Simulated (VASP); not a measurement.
# MoN2 (Cmmm) in VASP: a series of runs

Runs on MoN2. Level: PBE. Tasks: single point.

Everything below comes from runs of VASP 6.6.1. Logs are shortened: lines on timing, memory, paths and dates and some standing lists are left out, and cuts for length are marked.

### 1 The cell of the first run

It takes space group Cmmm (No. 65, orthorhombic). The conventional cell has a = 6.097 Å, b = 6.159 Å, c = 2.752 Å, α = 90.00°, β = 90.00°, γ = 90.00°. Mo (site symmetry 2/m) has 8 N at 2.22 to 2.23 Å and 2 Mo at 2.75 Å within 2.9 Å. Within 1.8 Å of N (site symmetry 2mm) lie 1 N at 1.37 Å. Within 1.8 Å of N (site symmetry m2m) lie 1 N at 1.38 Å.

### 2 Single point, PBE (strain -0.0100 x Voigt [0, 0, 0, 0, 0, 1])

Contents of INCAR:

```
SYSTEM = MoN2
PREC = Accurate ; ENCUT = 520
EDIFF = 1E-6 ; ISMEAR = 0
SIGMA = 0.15 ; LREAL = .False.
LASPH = .True. ; NELM = 80
ALGO = Normal ; ISIF = 2
LWAVE = .False. ; LCHARG = .False.
GGA = PE ; NBANDS = 33
```

Contents of KPOINTS:

```
Automatic mesh
0
Gamma
  12 12 18
  0 0 0
```

Contents of POSCAR:

```
MoN2
1.0
    4.3330619473     -0.0216653097      0.0000000000
   -0.0216653097      4.3330619473      0.0000000000
    0.0000000000      0.0000000000      2.7518917152
Mo N
2 4
Direct
    0.5000000000      0.5000000000      0.0000000000
    0.0000000000      0.0000000000      0.0000000000
    0.8879039728      0.3879039728      0.5000000000
    0.1120960272      0.6120960272      0.5000000000
    0.3879039728      0.1120960272      0.5000000000
    0.6120960272      0.8879039728      0.5000000000
```

Potentials or basis: VASP PAW PBE potentials, release 64 (Mo_sv, N).

Command:

```bash
$ cat potpaw_PBE.64/Mo_sv/POTCAR potpaw_PBE.64/N/POTCAR > POTCAR
$ mpirun -np 1 vasp_std > vasp.out
```

OUTCAR:

```text
SYSTEM = MoN2
   PREC = Accurate
   ENCUT = 520
   EDIFF = 1E-6
   ISMEAR = 0
   LREAL = .False.
   LASPH = .True.
   NELM = 80
   ISIF = 2
   GGA = PE

 ion  position               nearest neighbor table
   1  0.500  0.500  0.000-   5 2.22   6 2.22   5 2.22   6 2.22   3 2.23   4 2.23   3 2.23   4 2.23
                             2 3.05   2 3.05   2 3.08   2 3.08
   2  0.000  0.000  0.000-   5 2.22   6 2.22   5 2.22   6 2.22   3 2.23   4 2.23   3 2.23   4 2.23
                             1 3.05   1 3.05   1 3.08   1 3.08
   3  0.888  0.388  0.500-   4 1.37   2 2.23   1 2.23   1 2.23   2 2.23
   4  0.112  0.612  0.500-   3 1.37   2 2.23   1 2.23   1 2.23   2 2.23
   5  0.388  0.112  0.500-   6 1.38   2 2.22   1 2.22   1 2.22   2 2.22
   6  0.612  0.888  0.500-   5 1.38   2 2.22   1 2.22   1 2.22   2 2.22

  LATTYP: Found a base centered orthorhombic cell.
 ALAT       =     6.0972355977
 B/A-ratio  =     1.0100502512
 C/A-ratio  =     0.4513343254

  Lattice vectors:

 A1 = (   4.3330619473,  -0.0216653097,   0.0000000000)
 A2 = (  -0.0216653097,   4.3330619473,   0.0000000000)
 A3 = (   0.0000000000,   0.0000000000,   2.7518917152)

Analysis of symmetry for initial positions (statically):
=====================================================================
 Subroutine PRICEL returns:
 Original cell was already a primitive cell.

 Routine SETGRP: Setting up the symmetry group for a
 base centered orthorhombic supercell.

 Subroutine GETGRP returns: Found  8 space group operations
 (whereof  4 operations were pure point group operations)
 out of a pool of  8 trial point group operations.

The static configuration has the point symmetry C_2h.
 The point group associated with its full space group is D_2h.

Analysis of symmetry for dynamics (positions and initial velocities):
=====================================================================
 Subroutine PRICEL returns:
 Original cell was already a primitive cell.

 Routine SETGRP: Setting up the symmetry group for a
 base centered orthorhombic supercell.

 Subroutine GETGRP returns: Found  8 space group operations
 (whereof  4 operations were pure point group operations)
 out of a pool of  8 trial point group operations.

The dynamic configuration has the point symmetry C_2h.
 The point group associated with its full space group is D_2h.

 Subroutine INISYM returns: Found  8 space group operations
 (whereof  4 operations are pure point group operations),
 and found     1 'primitive' translations

----------------------------------------------------------------------------------------

                                     Primitive cell

  volume of cell :      51.6666

  direct lattice vectors                    reciprocal lattice vectors
     4.333061947 -0.021665310  0.000000000     0.230789454  0.001153947  0.000000000
    -0.021665310  4.333061947  0.000000000     0.001153947  0.230789454  0.000000000
     0.000000000  0.000000000  2.751891715     0.000000000  0.000000000  0.363386391

  length of vectors
     4.333116110  4.333116110  2.751891715     0.230792339  0.230792339  0.363386391

  position of ions in fractional coordinates (direct lattice)
     0.500000000  0.500000000  0.000000000
     0.000000000  0.000000000  0.000000000
     0.887903973  0.387903973  0.500000000
     0.112096027  0.612096027  0.500000000
     0.387903973  0.112096027  0.500000000
     0.612096027  0.887903973  0.500000000

  ion indices of the primitive-cell ions
   primitive index   ion index
                 1           1
                 2           2
                 3           3
                 4           4
                 5           5
                 6           6

----------------------------------------------------------------------------------------

 KPOINTS: Automatic mesh

Automatic generation of k-mesh.
 Grid dimensions read from file:
 generate k-points for:   12   12   18

 Generating k-lattice:

  Cartesian coordinates                     Fractional coordinates (reciprocal lattice)
     0.019232454  0.000096162  0.000000000     0.083333333  0.000000000  0.000000000
     0.000096162  0.019232454  0.000000000     0.000000000  0.083333333  0.000000000
     0.000000000  0.000000000  0.020188133     0.000000000  0.000000000  0.055555556

  Length of vectors
     0.019232695  0.019232695  0.020188133

  Shift w.r.t. Gamma in fractional coordinates (k-lattice)
     0.000000000  0.000000000  0.000000000

 Subroutine IBZKPT returns following result:
 ===========================================

 Found    430 irreducible k-points:

 Following reciprocal coordinates:
            Coordinates               Weight
  0.000000  0.000000  0.000000      1.000000
  0.083333  0.000000  0.000000      4.000000
  0.166667  0.000000  0.000000      4.000000
  0.250000  0.000000  0.000000      4.000000
  0.333333  0.000000  0.000000      4.000000
  0.416667  0.000000  0.000000      4.000000
[... 16 lines left out ...]
  0.500000  0.166667  0.000000      4.000000
 -0.416667  0.166667  0.000000      4.000000
 [... further k-points ...]
   k-points           NKPTS =    430   k-points in BZ     NKDIM =    430   number of bands    NBANDS=     33
   number of dos      NEDOS =    301   number of ions     NIONS =      6
   total plane-waves  NPLWV =  20480
   dimension x,y,z NGX =    32 NGY =   32 NGZ =   20
   dimension x,y,z NGXF=    64 NGYF=   64 NGZF=   40
   ions per type =               2   4
   NGX,Y,Z   is equivalent  to a cutoff of  12.28, 12.28, 12.08 a.u.
   NGXF,Y,Z  is equivalent  to a cutoff of  24.55, 24.55, 24.16 a.u.
 SYSTEM =  MoN2
   PREC   = accura    normal or accurate (medium, high low for compatibility)
   ISTART =      0    job   : 0-new  1-cont  2-samecut
   ICHARG =      2    charge: 1-file 2-atom 10-const
   ISPIN  =      1    spin polarized calculation?
   LNONCOLLINEAR =      F non collinear calculations
   LSORBIT =      F    spin-orbit coupling
   LASPH  =      T    aspherical Exc in radial PAW
   ENCUT  =  520.0 eV  38.22 Ry    6.18 a.u.   8.06  8.06  5.12*2*pi/ulx,y,z
   NELM   =     80;   NELMIN=  2; NELMDL= -5     # of ELM steps
   EDIFF  = 0.1E-05   stopping-criterion for ELM
   LREAL  =      F    real-space projection
   EDIFFG = 0.1E-04   stopping-criterion for IOM
   NSW    =      0    number of steps for IOM
   IBRION =     -1    ionic relax: 0-MD 1-quasi-New 2-CG
   NFREE  =      0    steps in history (QN), initial steepest desc. (CG)
   ISIF   =      2    stress and relaxation
   ISYM   =      2    0-nonsym 1-usesym 2-fastsym
   POTIM  = 0.5000    time-step for ionic-motion
   TEBEG  =    0.0;   TEEND  =   0.0 temperature during run
   PSTRESS=    0.0 pullay stress
   NELECT =      48.0000    total number of electrons
   NUPDOWN=      -1.0000    fix difference up-down
   EMIN   =  10.00;   EMAX   =-10.00  energy-range for DOS
   EFERMI =   0.00;   METHOD = LEGACY
   ISMEAR =     0;   SIGMA  =   0.15  broadening in eV -4-tet -1-fermi 0-gaus
   EFERMI_NEDOS =   21; number of points for ismear=-14 and -15
   IALGO  =     38    algorithm
   IMIX   =      4    mixing-type and parameters
     AMIX     =   0.40;   BMIX     =  1.00
     AMIX_MAG =   1.60;   BMIX_MAG =  1.00
  volume/ion in A,a.u.               =       8.61        58.11
  Fermi-wavevector in a.u.,A,eV,Ry     =   1.597418  3.018682 34.718574  2.551743
  Thomas-Fermi vector in A             =   2.695027
   LORBIT       =      0    0 simple, 1 ext, 2 COOP (PROOUT), +10 PAW based schemes
   GGA     = PE    functional components
   LHFCALC =     F    Hartree Fock is set to
   AEXX    =    0.0000 exact exchange contribution
   IVDW    =     0    specifies the selected vdW correction
   LEPSILON=     F    determine dielectric tensor
   LRPA    =     F    only Hartree local field effects (RPA)
 non-spin polarized calculation
 Gauss-broadening in eV      SIGMA  =   0.15
  energy-cutoff  :      520.00
  volume of cell :       51.67
 maximum number of plane-waves:      1432
   NGX = 17   NGY = 17   NGZ = 11

 number of electron      47.9999999 magnetization

 Free energy of the ion-electron system (eV)
  ---------------------------------------------------
  ext. energy  EPLUGINS =         0.00000000
  ---------------------------------------------------
  free energy    TOTEN  =       -54.72550150 eV

  energy without entropy =      -54.70496076  energy(sigma->0) =      -54.71523113

 E-fermi :  12.2686     XC(G=0): -13.7347

 val. band max:       12.2607309428   @ k =  -0.4167   0.2500   0.2222
 cond. band min:      12.2686240765   @ k =   0.4167   0.0833   0.0000
 fundamental gap:      0.0078931337
 Fermi energy:        12.2685520721

 k-point     1 :       0.0000    0.0000    0.0000
  band No.  band energies     occupation
      1     -49.7951      2.00000
      2     -49.7331      2.00000
      3     -24.0021      2.00000
      4     -23.9783      2.00000
      5     -23.6532      2.00000
      6     -23.6375      2.00000
[... 25 lines left out ...]
     32      18.1377      0.00000
     33      19.8008      0.00000

 k-point     2 :       0.0833    0.0000    0.0000
  band No.  band energies     occupation
      1     -49.7940      2.00000
      2     -49.7342      2.00000
      3     -23.9968      2.00000
      4     -23.9735      2.00000
      5     -23.6596      2.00000
      6     -23.6446      2.00000
[... 25 lines left out ...]
     32      18.0506      0.00000
     33      19.6197      0.00000

 k-point     3 :       0.1667    0.0000    0.0000
  band No.  band energies     occupation
      1     -49.7909      2.00000
      2     -49.7372      2.00000
      3     -23.9811      2.00000
      4     -23.9592      2.00000
      5     -23.6787      2.00000
      6     -23.6646      2.00000
[... 25 lines left out ...]
     32      17.8086      0.00000
     33      19.3580      0.00000

 k-point     4 :       0.2500    0.0000    0.0000
  band No.  band energies     occupation
      1     -49.7859      2.00000
      2     -49.7421      2.00000
      3     -23.9562      2.00000
      4     -23.9354      2.00000
      5     -23.7096      2.00000
      6     -23.6950      2.00000
[... 25 lines left out ...]
     32      17.4418      0.00000
     33      19.2378      0.00000

 k-point     5 :       0.3333    0.0000    0.0000
  band No.  band energies     occupation
      1     -49.7795      2.00000
      2     -49.7485      2.00000
      3     -23.9236      2.00000
      4     -23.9028      2.00000
      5     -23.7496      2.00000
      6     -23.7326      2.00000
[... 604 lines left out ...]
 k-point    22 :       0.4167    0.1667    0.0000
  band No.  band energies     occupation
      1     -49.7699      2.00000
      2     -49.7578      2.00000
      3     -23.9721      2.00000
      4     -23.9076      2.00000
      5     -23.7599      2.00000
      6     -23.6844      2.00000
[... 25 lines left out ...]
     32      16.3759      0.00000
     33      19.5328      0.00000

 k-point    23 :       0.5000    0.1667    0.0000
  band No.  band energies     occupation
      1     -49.7648      2.00000
      2     -49.7629      2.00000
      3     -23.9527      2.00000
      4     -23.9405      2.00000
      5     -23.7193      2.00000
      6     -23.7140      2.00000
[... 25 lines left out ...]
     32      16.0071      0.00000
     33      20.0003      0.00000

 k-point    24 :      -0.4167    0.1667    0.0000
  band No.  band energies     occupation
      1     -49.7717      2.00000
      2     -49.7560      2.00000
      3     -23.9876      2.00000
      4     -23.9006      2.00000
      5     -23.7584      2.00000
      6     -23.6768      2.00000
[... 25 lines left out ...]
     32      16.4267      0.00000
     33      19.4445      0.00000

 [... further k-points ...]

------------------------ aborting loop because EDIFF is reached ----------------------------------------

  FORCE on cell =-STRESS in cart. coord.  units (eV):
  Direction    XX          YY          ZZ          XY          YZ          ZX
  --------------------------------------------------------------------------------------
  -------------------------------------------------------------------------------------
  Total        0.2343133      0.2343133      0.1348784      0.9038009      0.0000000      0.0000000
  in kB        7.2660306      7.2660306      4.1825639     28.0267712      0.0000000      0.0000000
  external PRESSURE =       6.2382083 kB  Pullay stress =       0.0000000 kB

 VOLUME and BASIS-vectors are now :
 -----------------------------------------------------------------------------
  energy-cutoff  :      520.00
  volume of cell :       51.67
      direct lattice vectors                 reciprocal lattice vectors
     4.333061947 -0.021665310  0.000000000     0.230789454  0.001153947  0.000000000
    -0.021665310  4.333061947  0.000000000     0.001153947  0.230789454  0.000000000
     0.000000000  0.000000000  2.751891715     0.000000000  0.000000000  0.363386391

 POSITION                                       TOTAL-FORCE (eV/Angst)
 -----------------------------------------------------------------------------------
      2.15570      2.15570      0.00000        -0.000000     -0.000000      0.000000
      0.00000      0.00000      0.00000        -0.000000     -0.000000      0.000000
      3.83894      1.66158      1.37595        -0.124680     -0.124680      0.000000
      0.47246      2.64982      1.37595         0.124680      0.124680     -0.000000
      1.67838      0.47731      1.37595         0.010526     -0.010526      0.000000
      2.63301      3.83408      1.37595        -0.010526      0.010526      0.000000
 -----------------------------------------------------------------------------------
    total drift:                                0.000000     -0.000000     -0.000000

  FREE ENERGIE OF THE ION-ELECTRON SYSTEM (eV)
  ---------------------------------------------------
  free  energy   TOTEN  =       -54.7255014989 eV

  energy  without entropy=      -54.7049607582  energy(sigma->0) =      -54.71523113
```

Run time: 2.8 min. Hardware: 1 thread of Intel Xeon 6975P-C (Granite Rapids), shared host; peak memory 0.6 GiB.

Results:

```
Free energy            : -54.7255 eV
Pressure               : 0.6 GPa
Largest force          : 0.176 eV/Å
Band gap on the k mesh : zero (bands 24 and 25 overlap by 2.21 eV)
```

Forces in eV/Å, atoms in the order of the input:
```
Mo   0.000  0.000  0.000
Mo   0.000  0.000  0.000
N   -0.125 -0.125  0.000
N    0.125  0.125  0.000
N    0.011 -0.011  0.000
N   -0.011  0.011  0.000
```

Levels at points of the mesh, in eV from the Fermi level:
| k point | band 22 | band 23 | band 24 | band 25 | band 26 | band 27 |
| --- | --- | --- | --- | --- | --- | --- |
| (0.00, 0.00, 0.00) | -2.97 | -2.32 | -1.80 | 0.59 | 0.64 | 0.99 |
| (0.50, 0.00, 0.00) | -1.97 | -1.22 | -1.17 | -0.47 | -0.37 | 2.17 |
| (0.50, 0.50, 0.00) | -0.80 | 0.40 | 0.46 | 0.55 | 0.61 | 1.00 |
| (0.00, 0.00, 0.50) | -2.03 | 0.73 | 1.05 | 2.09 | 2.22 | 2.35 |
| (0.50, 0.00, 0.50) | -2.52 | -1.07 | -1.06 | 2.48 | 2.51 | 3.00 |
| (0.50, 0.50, 0.50) | -5.14 | -1.43 | -1.29 | 2.37 | 2.50 | 3.28 |

Caveat: the cell differs from its parent crystal (strain -0.0100 x Voigt [0, 0, 0, 0, 0, 1]).

### 3 Single point, PBE (strain +0.0050 x Voigt [0, 0, 0, 0, 0, 1])

Contents of INCAR:

```
SYSTEM = MoN2
PREC = Accurate
ENCUT = 520
EDIFF = 1E-6
ISMEAR = 0
SIGMA = 0.15
LREAL = .False.
LASPH = .True.
NELM = 60
ALGO = Normal
ISIF = 2
LWAVE = .False.
LCHARG = .False.
GGA = PE
NBANDS = 33
```

Contents of KPOINTS:

```
regular mesh
0
Gamma
  12 12 18
  0 0 0
```

POSCAR, as its differences from that of step 2:

```diff
@@ -2,4 +2,4 @@
 1.0
-    4.3330619473     -0.0216653097      0.0000000000
-   -0.0216653097      4.3330619473      0.0000000000
+    4.3330619473      0.0108326549      0.0000000000
+    0.0108326549      4.3330619473      0.0000000000
     0.0000000000      0.0000000000      2.7518917152
```

Potentials or basis: VASP PAW PBE potentials, release 64 (Mo_sv, N).

Command:

```bash
$ cat potpaw_PBE.64/Mo_sv/POTCAR potpaw_PBE.64/N/POTCAR > POTCAR
$ mpirun -np 1 vasp_std > vasp.out
```

It took 2.9 min on 1 thread of Intel Xeon 6975P-C (Granite Rapids), shared host; peak memory 0.6 GiB.

The run converged. Its results:

```yaml
Free_energy: -54.7289 eV
Pressure: 0.6 GPa
Largest_force: 0.125 eV/Å
Band_gap_on_the_k_mesh: zero (bands 24 and 25 overlap by 2.19 eV)
```

Forces in eV/Å, atoms in the order of the input:
```
Mo   0.000  0.000  0.000
Mo   0.000  0.000  0.000
N   -0.021 -0.021  0.000
N    0.021  0.021  0.000
N   -0.089  0.089  0.000
N    0.089 -0.089  0.000
```

Stress tensor (GPa, compression positive):
```
 0.68 -1.40  0.00
-1.40  0.68  0.00
 0.00  0.00  0.44
```

Levels at points of the mesh, in eV from the Fermi level:
```
           k point  band 21  band 22  band 23  band 24  band 25  band 26  band 27  band 28
(0.00, 0.00, 0.00)    -3.06    -3.00    -2.32    -1.80     0.60     0.63     0.99     1.72
(0.50, 0.00, 0.00)    -2.04    -1.99    -1.20    -1.18    -0.44    -0.40     2.18     2.21
(0.50, 0.50, 0.00)    -0.89    -0.83     0.45     0.48     0.53     0.56     1.01     1.02
(0.00, 0.00, 0.50)    -2.06    -2.04     0.73     1.05     2.09     2.22     2.37     2.40
(0.50, 0.00, 0.50)    -2.54    -2.53    -1.06    -1.06     2.49     2.50     3.02     3.06
(0.50, 0.50, 0.50)    -5.23    -5.17    -1.39    -1.32     2.40     2.46     3.32     3.41
```

Caveat: the cell differs from its parent crystal (strain +0.0050 x Voigt [0, 0, 0, 0, 0, 1]).
